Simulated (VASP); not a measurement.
A run of VASP 6.6.1:

File INCAR:

```
SYSTEM = Ta2N
PREC = Accurate
ENCUT = 600
EDIFF = 1E-6
ISMEAR = 0
SIGMA = 0.1
LREAL = .False.
LASPH = .True.
NELM = 120
ALGO = Normal
ISIF = 2
LWAVE = .False.
LCHARG = .False.
GGA = PE
NBANDS = 50
GGA_COMPAT = .False.
```

The input KPOINTS:

```
Automatic mesh
0
Gamma
  9 9 8
  0 0 0
```

POSCAR

```
Ta2N
1.0
    5.3140726747      0.0000000000      0.0000000000
   -2.6570363373      4.6021219338      0.0000000000
    0.0000000000      0.0000000000      4.9556489437
Ta N
6 3
Direct
    0.6670723593      0.6670723593      0.7528547364
    0.0000000000      0.3329276407      0.7528547364
    0.3329276407      0.0000000000      0.7528547364
    0.3329276407      0.3329276407      0.2471452636
    0.0000000000      0.6670723593      0.2471452636
    0.6670723593      0.0000000000      0.2471452636
    0.6666666667      0.3333333333      0.5000000000
    0.3333333333      0.6666666667      0.5000000000
    0.0000000000      0.0000000000      0.0000000000
```

Potentials or basis: VASP PAW PBE potentials, release 64 (Ta_pv, N).

The run is started by

```bash
$ cat potpaw_PBE.64/Ta_pv/POTCAR potpaw_PBE.64/N/POTCAR > POTCAR
$ mpirun -np 1 vasp_std > vasp.out
```

Hardware: 1 thread of Oxide Virtual Turin-like Processor, with other jobs on the host.

Estimate the wall time of this run.

Run time: 9.7 min on 1 thread of Oxide Virtual Turin-like Processor (shared host), peak memory 0.51 GiB. Counts: scf iterations 15, k points 81.
